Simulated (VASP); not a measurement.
## Ru: single point with r2SCAN

The system is Ru.

```
CELL_PARAMETERS angstrom
2.70595 0.00000 0.00000
-1.35297 2.34342 0.00000
0.00000 0.00000 4.25791
ATOMIC_POSITIONS crystal
Ru 0.33333 0.66667 0.25000
Ru 0.66667 0.33333 0.75000
```

```
Program             : VASP 6.6.1
Task                : single point
Functional          : r2SCAN
Potentials or basis : VASP PAW PBE potentials, release 64 (Ru_sv)
Cutoff              : 620 eV
k mesh              : 13 × 13 × 8
Occupations         : fermi-dirac, width 0.3 eV
Spin                : no spin polarisation
```

```yaml
Pressure: 2.4 GPa
Band_gap_on_the_k_mesh: zero (bands 16 and 17 overlap by 3.25 eV)
```

Stress tensor (GPa, compression positive):
```
1.76 0.00 0.00
0.00 1.76 0.00
0.00 0.00 3.57
```

Levels at points of the mesh, in eV from the Fermi level:
| k point | band 13 | band 14 | band 15 | band 16 | band 17 | band 18 | band 19 | band 20 |
| --- | --- | --- | --- | --- | --- | --- | --- | --- |
| (0.00, 0.00, 0.00) | -2.49 | -2.01 | -2.01 | -1.53 | -1.53 | 1.23 | 1.23 | 1.40 |
| (0.00, 0.00, 0.50) | -2.93 | -2.93 | -2.83 | -2.83 | 0.56 | 0.56 | 0.56 | 0.56 |

It took 3.7 min on 1 thread of AMD EPYC 7R13 Processor (Zen 3), with other jobs on the host, peak memory 0.17 GiB.

Caveat: so wide a smearing shifts energies and pressures; the PAW data sets were made with another functional, which shifts forces and pressure a little.
